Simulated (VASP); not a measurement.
Wanted: the native input for a VASP 6.6.1 run.

```
Task                               : single point
Functional                         : PBE0
Potentials or basis                : VASP PAW PBE potentials, release 64 (Y_sv, N)
Cutoff                             : 520 eV
k mesh                             : 6 × 6 × 6
Occupations                        : fermi-dirac, width 0.05 eV
Spin                               : no spin polarisation
Dipole correction                  : no
Grid for exact exchange (PRECFOCK) : Normal
Further INCAR settings             : ALGO = Normal; EDIFF = 1e-06; NBANDS = 15
```

Crystal: YN.

```
Y N
1.0
     0.00000    2.66553    2.66553
     2.66553    0.00000    2.66553
     2.66553    2.66553    0.00000
Y N
1 1
Direct
  0.00000 0.00000 0.00000
  0.25000 0.25000 0.25000
```

These files were run (other wordings do the same):

POSCAR

```
YN
1.0
    0.0000000000      2.6655298886      2.6655298886
    2.6655298886      0.0000000000      2.6655298886
    2.6655298886      2.6655298886      0.0000000000
Y N
1 1
Direct
    0.0000000000      0.0000000000      0.0000000000
    0.2500000000      0.2500000000      0.2500000000
```

INCAR.step1

```
SYSTEM = YN
PREC = Accurate
ENCUT = 520
EDIFF = 1E-5
ISMEAR = -1
SIGMA = 0.05
LREAL = .False.
LASPH = .True.
NELM = 120
ALGO = Normal
ISIF = 2
LWAVE = .True.
LCHARG = .False.
GGA = PE
NBANDS = 15
GGA_COMPAT = .False.
```

INCAR.step2

```
SYSTEM = YN
PREC = Accurate
ENCUT = 520
EDIFF = 1E-6
ISMEAR = -1
SIGMA = 0.05
LREAL = .False.
LASPH = .True.
NELM = 120
ALGO = Normal
ISIF = 2
LWAVE = .False.
LCHARG = .False.
GGA = PE
LHFCALC = .True.
AEXX = 0.25
PRECFOCK = Normal
ISTART = 1
NBANDS = 15
GGA_COMPAT = .False.
```

KPOINTS

```
Automatic mesh
0
Gamma
  6 6 6
  0 0 0
```

Potentials or basis: VASP PAW PBE potentials, release 64 (Y_sv, N).

The run is started by

```bash
$ cat potpaw_PBE.64/Y_sv/POTCAR potpaw_PBE.64/N/POTCAR > POTCAR
$ cp INCAR.step1 INCAR
$ mpirun -np 1 vasp_std > vasp.out
$ cp INCAR.step2 INCAR
$ mpirun -np 1 vasp_std > vasp.out
```

It gave:

| Property | Result |
| --- | --- |
| Pressure | -5.1 GPa |
| Band gap on the k mesh | 3.64 eV, indirect (least direct gap 3.98 eV) |

Caveat: the PAW data sets were made with another functional, which shifts forces and pressure a little.

Wall time 40 min on 1 thread of AMD EPYC 7R13 Processor (Zen 3), on a shared host, peak memory 0.16 GiB.
